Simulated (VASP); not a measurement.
# GePt: single point with PBE

Crystal: GePt.

```
Ge Pt
1.0
     3.74452    0.00000    0.00000
     0.00000    5.82713    0.00000
     0.00000    0.00000    6.19055
Ge Pt
4 4
Direct
  0.25000 0.81323 0.58749
  0.75000 0.18677 0.41251
  0.75000 0.68677 0.08749
  0.25000 0.31323 0.91251
  0.25000 0.00178 0.19301
  0.75000 0.99822 0.80699
  0.75000 0.49822 0.69301
  0.25000 0.50178 0.30699
```

* Program: VASP 6.6.1
* Task: single point
* Functional: PBE
* Potentials or basis: VASP PAW PBE potentials, release 64 (Ge_d, Pt)
* Cutoff: 520 eV
* k mesh: 9 × 6 × 6
* Occupations: gaussian, width 0.1 eV
* Spin: no spin polarisation
* Dipole correction: no
* Further INCAR settings: ALGO = Normal; EDIFF = 1e-07; NBANDS = 58

```yaml
Pressure: -0.1 GPa
Largest_force: 0.015 eV/Å
Band_gap_on_the_k_mesh: zero (bands 48 and 49 overlap by 1.46 eV)
```

Forces in eV/Å, atoms in the order of the input:
```
Ge   0.000 -0.004  0.009
Ge   0.000  0.004 -0.009
Ge   0.000  0.004  0.009
Ge   0.000 -0.004 -0.009
Pt   0.000  0.004 -0.014
Pt   0.000 -0.004  0.014
Pt   0.000 -0.004 -0.014
Pt   0.000  0.004  0.014
```

Stress tensor (GPa, compression positive):
```
-0.01  0.00  0.00
 0.00 -0.09  0.00
 0.00  0.00 -0.13
```

Levels at points of the mesh, in eV from the Fermi level:
| k point | band 46 | band 47 | band 48 | band 49 | band 50 | band 51 |
| --- | --- | --- | --- | --- | --- | --- |
| (0.00, 0.00, 0.00) | -1.37 | -1.27 | -0.90 | 0.66 | 0.78 | 2.97 |
| (0.00, 0.50, 0.00) | -2.36 | -0.03 | -0.03 | 1.37 | 1.37 | 2.25 |
| (0.00, 0.00, 0.50) | -1.75 | -0.02 | -0.02 | 1.11 | 1.11 | 1.81 |
| (0.00, 0.50, 0.50) | -1.30 | 0.71 | 0.71 | 1.71 | 1.71 | 2.63 |

Run time: 9.2 min on 1 thread of Intel(R) Xeon(R) Platinum 8259CL CPU @ 2.50GHz (Skylake/Cascade Lake) (shared host), peak memory 0.57 GiB.

Caveat: spin-orbit coupling is left out, which moves the levels of the heavy elements.
